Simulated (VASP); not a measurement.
Set up this calculation in VASP 6.6.1, as the native input.

```
Task                   : single point
Functional             : LDA
Potentials or basis    : VASP PAW LDA potentials, release 64 (Si, C)
Cutoff                 : 520 eV
k mesh                 : 6 × 6 × 1
Occupations            : gaussian, width 0.04 eV
Spin                   : no spin polarisation
Dipole correction      : yes
Further INCAR settings : ALGO = Normal; EDIFF = 1e-06; NBANDS = 26; NELMDL = -8
```

The structure of SiC lies in POSCAR:

```
SiC
1.0
    0.0000000000      6.0731531343      0.0000000000
   -5.2595048954     -3.0365765672      0.0000000000
    0.0000000000      0.0000000000     21.6400000000
Si C
4 4
Direct
    0.1666666667      0.3333333333      0.6669591506
    0.1651315542      0.8325214845      0.6669436940
    0.6658812129      0.3333039878      0.6677191167
    0.6658568593      0.8340608968      0.6669419451
    0.3325524731      0.1656393892      0.6680502587
    0.3325530071      0.6666374305      0.6669078922
    0.8335467917      0.1676425749      0.6680495302
    0.8315489085      0.6666326973      0.6680241841
```

The input as run:

INCAR

```
ALGO = Normal
DIPOL = 0.5 0.5 0.667
EDIFF = 1E-6
ENCUT = 520
GGA_COMPAT = False
IDIPOL = 3
ISIF = 2
ISMEAR = 0
LASPH = True
LCHARG = False
LDIPOL = True
LREAL = False
LWAVE = False
NBANDS = 26
NELM = 120
NELMDL = -8
PREC = Accurate
SIGMA = 0.04
```

KPOINTS

```
k-points
0
Gamma
  6 6 1
```

Potentials or basis: VASP PAW LDA potentials, release 64 (Si, C).

Launch:

```console
$ cat potpaw_LDA.64/Si/POTCAR potpaw_LDA.64/C/POTCAR > POTCAR
$ mpirun -np 1 vasp_std > vasp.out
```

Results of the run:

```
Largest force          : 0.119 eV/Å
Band gap on the k mesh : 2.57 eV
```

It took 19 min on 1 thread of Oxide Virtual Turin-like Processor (shared host), peak memory 0.67 GiB.
